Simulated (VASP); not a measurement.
# Mg3TiN3 (R3m) in VASP: a series of runs, part 2 of 2

VASP 6.6.1.

## Step 5: Single point, PBE (10.89 Å³/atom)

This run uses another cell than the first one, of 10.89 Å³/atom.

Input file INCAR:

```
SYSTEM = Mg3TiN3
  PREC = Accurate
  ENCUT = 600
  EDIFF = 1E-6
  ISMEAR = 0
  SIGMA = 0.1
  LREAL = .FALSE.
  LASPH = .TRUE.
  NELM = 120
  ALGO = Normal
  ISIF = 2
  LWAVE = .FALSE.
  LCHARG = .FALSE.
  GGA = PE
  NBANDS = 26
  GGA_COMPAT = .FALSE.
```

Input file KPOINTS:

```
Automatic mesh
0
G
  6 6 6
  0 0 0
```

Input file POSCAR:

```
Mg3TiN3
1.0
    2.9978199290      1.7307921430      2.4477512738
   -2.9978199290      1.7307921430      2.4477512738
    0.0000000000     -3.4615842860      2.4477512738
Mg Ti N
3 1 3
Direct
    0.5007814108      0.9975919952      0.5007814108
    0.9975919952      0.5007814108      0.5007814108
    0.5007814108      0.5007814108      0.9975919952
    0.0150236561      0.0150236561      0.0150236561
    0.9974479859      0.4910003663      0.9974479859
    0.4910003663      0.9974479859      0.9974479859
    0.9974479859      0.9974479859      0.4910003663
```

Potentials or basis: VASP PAW PBE potentials, release 64 (Mg, Ti_sv, N).

The run is started by

```sh
$ cat potpaw_PBE.64/Mg/POTCAR potpaw_PBE.64/Ti_sv/POTCAR potpaw_PBE.64/N/POTCAR > POTCAR
$ mpirun -np 1 vasp_std > vasp.out
```

OUTCAR:

```text
SYSTEM = Mg3TiN3
   PREC = Accurate
   ENCUT = 600
   EDIFF = 1E-6
   ISMEAR = 0
   LREAL = .FALSE.
   LASPH = .TRUE.
   NELM = 120
   ISIF = 2
   GGA = PE

 ion  position               nearest neighbor table
   1  0.501  0.998  0.501-   7 2.11   6 2.11   7 2.13   6 2.13   4 2.91   2 2.98   3 2.98   3 3.00
                             3 3.00   2 3.00   2 3.00   4 3.00   4 3.00   2 3.02   3 3.02   4 3.08
   2  0.998  0.501  0.501-   7 2.11   5 2.11   7 2.13   5 2.13   4 2.91   1 2.98   3 2.98   3 3.00
                             3 3.00   1 3.00   1 3.00   4 3.00   4 3.00   1 3.02   3 3.02   4 3.08
   3  0.501  0.501  0.998-   5 2.11   6 2.11   6 2.13   5 2.13   4 2.91   2 2.98   1 2.98   2 3.00
                             1 3.00   2 3.00   1 3.00   4 3.00   4 3.00   1 3.02   2 3.02   4 3.08
   4  0.015  0.015  0.015-   5 2.02   6 2.02   7 2.02   5 2.22   6 2.22   7 2.22   1 2.91   2 2.91
                             3 2.91   3 3.00   3 3.00   2 3.00   1 3.00   2 3.00   1 3.00   2 3.08
   5  0.997  0.491  0.997-   4 2.02   3 2.11   2 2.11   3 2.13   2 2.13   4 2.22
   6  0.491  0.997  0.997-   4 2.02   3 2.11   1 2.11   3 2.13   1 2.13   4 2.22
   7  0.997  0.997  0.491-   4 2.02   2 2.11   1 2.11   2 2.13   1 2.13   4 2.22

  LATTYP: Found a trigonal (rhomboedric) cell.
 ALAT       =     4.2395815911
 COS(alpha) =     0.0000113171

  Lattice vectors:

 A1 = (   2.9978199290,   1.7307921430,   2.4477512738)
 A2 = (  -2.9978199290,   1.7307921430,   2.4477512738)
 A3 = (   0.0000000000,  -3.4615842860,   2.4477512738)

Analysis of symmetry for initial positions (statically):
=====================================================================
 Subroutine PRICEL returns:
 Original cell was already a primitive cell.

 Routine SETGRP: Setting up the symmetry group for a
 trigonal (rhombohedral) supercell.

 Subroutine GETGRP returns: Found  6 space group operations
 (whereof  6 operations were pure point group operations)
 out of a pool of 12 trial point group operations.

The static configuration has the point symmetry C_3v.

Analysis of symmetry for dynamics (positions and initial velocities):
=====================================================================
 Subroutine PRICEL returns:
 Original cell was already a primitive cell.

 Routine SETGRP: Setting up the symmetry group for a
[... 147 lines left out ...]
 non-spin polarized calculation
 Gauss-broadening in eV      SIGMA  =   0.10
  energy-cutoff  :      600.00
  volume of cell :       76.20
 maximum number of plane-waves:      2562
 NGX is ok and might be reduce to    36

 number of electron      32.9999996 magnetization

 Free energy of the ion-electron system (eV)
  ---------------------------------------------------
  ext. energy  EPLUGINS =         0.00000000
  ---------------------------------------------------
  free energy    TOTEN  =       -43.36919063 eV

  energy without entropy =      -43.36253055  energy(sigma->0) =      -43.36586059

 E-fermi :   6.3758     XC(G=0): -11.0855

 val. band max:        6.3019783859   @ k =  -0.3333   0.3333   0.1667
 cond. band min:       6.4323064474   @ k =   0.3333   0.1667   0.1667
 fundamental gap:      0.1303280615
 Fermi energy:         6.3758401561

 k-point     1 :       0.0000    0.0000    0.0000
  band No.  band energies     occupation
      1     -51.3463      2.00000
      2     -27.5957      2.00000
      3     -27.5885      2.00000
      4     -27.5885      2.00000
      5      -9.0742      2.00000
      6      -7.3033      2.00000
[... 685 lines left out ...]
     25      12.1755      0.00000
     26      15.0846      0.00000

 [... further k-points ...]

------------------------ aborting loop because EDIFF is reached ----------------------------------------

  FORCE on cell =-STRESS in cart. coord.  units (eV):
  Direction    XX          YY          ZZ          XY          YZ          ZX
  --------------------------------------------------------------------------------------
  -------------------------------------------------------------------------------------
  Total        3.8681072      3.8681072      3.8618926      0.0000000      0.0000000      0.0000000
  in kB       81.3280000     81.3280000     81.1973368      0.0000000      0.0000000      0.0000000
  external PRESSURE =      81.2844456 kB  Pullay stress =       0.0000000 kB

 VOLUME and BASIS-vectors are now :
 -----------------------------------------------------------------------------
  energy-cutoff  :      600.00
  volume of cell :       76.20
      direct lattice vectors                 reciprocal lattice vectors
     2.997819929  1.730792143  2.447751274     0.166787870  0.096295022  0.136179414
    -2.997819929  1.730792143  2.447751274    -0.166787870  0.096295022  0.136179414
     0.000000000 -3.461584286  2.447751274     0.000000000 -0.192590043  0.136179414

 POSITION                                       TOTAL-FORCE (eV/Angst)
 -----------------------------------------------------------------------------------
     -1.48935      0.85988      4.89343        -0.001520      0.000877      0.000380
      1.48935      0.85988      4.89343         0.001520      0.000877      0.000380
      0.00000     -1.71975      4.89343        -0.000000     -0.001755      0.000380
      0.00000      0.00000      0.11032        -0.000000      0.000000     -0.013823
      1.51824     -0.87656      6.08486        -0.009631      0.005561      0.004227
     -1.51824     -0.87656      6.08486         0.009631      0.005561      0.004227
      0.00000      1.75311      6.08486        -0.000000     -0.011121      0.004227
 -----------------------------------------------------------------------------------
    total drift:                                0.000000     -0.000000      0.000712

  FREE ENERGIE OF THE ION-ELECTRON SYSTEM (eV)
  ---------------------------------------------------
  free  energy   TOTEN  =       -43.3691906298 eV

  energy  without entropy=      -43.3625305477  energy(sigma->0) =      -43.36586059
```

It took 86 s on 1 thread of Intel Xeon 8481C, shared host; peak memory 0.25 GiB.

What came out:

- Free energy: -43.3692 eV
- Pressure: 8.1 GPa
- Largest force: 0.014 eV/Å
- Band gap on the k mesh: zero (an odd number of electrons rules out a gap without spin polarisation)

Forces on the atoms (eV/Å):
```
Mg  -0.002  0.001  0.000
Mg   0.002  0.001  0.000
Mg   0.000 -0.002  0.000
Ti   0.000  0.000 -0.014
N   -0.010  0.006  0.004
N    0.010  0.006  0.004
N    0.000 -0.011  0.004
```

Caveat: the cell stands under pressure; an odd number of electrons without spin polarisation forces a metal; a magnetic or distorted state may lie lower.

## Step 6: Summary

```csv
cell,gap on the mesh (eV),pressure (GPa),largest force (eV/Å)
"a = 4.413 Å, angles 89.8°, 7 atoms, atomic positions A",none,-6.1,0.04
"a = 4.468 Å, angles 89.6°, 7 atoms, atomic positions B",none,-8.9,0.04
"a = 4.284 Å, 7 atoms, atomic positions C",none,3.5,0.02
"a = 4.240 Å, 7 atoms, atomic positions D",none,8.1,0.01
```

Alike in all rows: task single point; level PBE; potentials or basis VASP PAW PBE potentials, release 64 (Mg, Ti_sv, N); no spin polarisation; k mesh 6 × 6 × 6; cutoff (eV) 600; smearing gaussian 0.1 eV.

Caveats: an odd number of electrons without spin polarisation forces a metal; a magnetic or distorted state may lie lower; the cell stands under tension (at least some runs); the cell stands under pressure (at least some runs).

Absolute energies hang on the potentials; compare differences alone.

The gap in the log of VASP goes by the Fermi energy; the results here count the filled bands.